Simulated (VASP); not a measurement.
**Ga: elastic constants with LDA**

The system is Ga.

```
Ga
1.0
     1.38300   -4.02650    0.00000
     1.38300    4.02650    0.00000
    -0.11745    0.00000    3.32993
Ga
2
Direct
  0.13100 0.86900 0.75000
  0.86900 0.13100 0.25000
```

```json
{"Program": "VASP 6.6.1", "Task": "elastic constants", "Functional": "LDA", "Potentials or basis": "VASP PAW LDA potentials, release 64 (Ga_d)", "Cutoff": "600 eV", "k mesh": "7 × 7 × 6", "Occupations": "fermi-dirac, width 0.05 eV", "Spin": "no spin polarisation", "Dipole correction": "no", "Ions in elastic constants": "relaxed", "Further INCAR settings": "ALGO = Fast; EDIFF = 1e-08; IBRION = 6; POTIM = 0.015; NSW = 1; ISIF = 3"}
```

```json
{"Voigt bulk modulus": "47 GPa", "Highest phonon frequency at Γ": "186 cm⁻¹"}
```

Phonon frequencies in cm⁻¹ (negative: imaginary):
| q point | frequencies |
| --- | --- |
| (0.000, 0.000, 0.000) | 0 0 0 26 118 186 |

Elastic tensor in Voigt notation (GPa, in the Cartesian axes of the cell as first typed):
```
 15  39  92   0 -18   0
 39  73  15   0  -9   0
 92  15  42   0  21   0
  0   0   0   9   0 -12
-18  -9  21   0 -14   0
  0   0   0 -12   0  27
```

Clamped-ion elastic tensor (GPa):
```
 20  35  88   0 -20   0
 35  76  18   0  -7   0
 88  18  44   0  22   0
  0   0   0  15   0 -10
-20  -7  22   0 -12   0
  0   0   0 -10   0  30
```

It took 11 min on 1 thread of Intel(R) Xeon(R) 6975P-C (Granite Rapids), with other jobs on the host, peak memory 0.34 GiB.

On the elastic constants: the pressures along x, y and z are −4.2, −2.4 and −3.8 GPa, with shear stresses of up to 0.50 GPa, from the first "in kB" line of OUTCAR. With IBRION = 6, VASP's tables follow a convention in which the nine constants of the upper-left block (C11, C12, …, C33) lack the cell's pressure, while stability, moduli and sound speeds follow from the slopes of stress against strain, which include it. So each of those nine had the mean of the pressures along its two axes added, and the others, such as C44, are unchanged. For a stress that isn't hydrostatic this is approximate, and the constants may still be off by about 1.8 GPa. That makes C11 15 GPa in place of 19, and the Voigt bulk modulus 47 GPa in place of 50.

Caveat: the cell is under stress, which shifts elastic constants; the elastic tensor has a negative eigenvalue, so either the cell is unstable as it stands or the mesh is too thin.
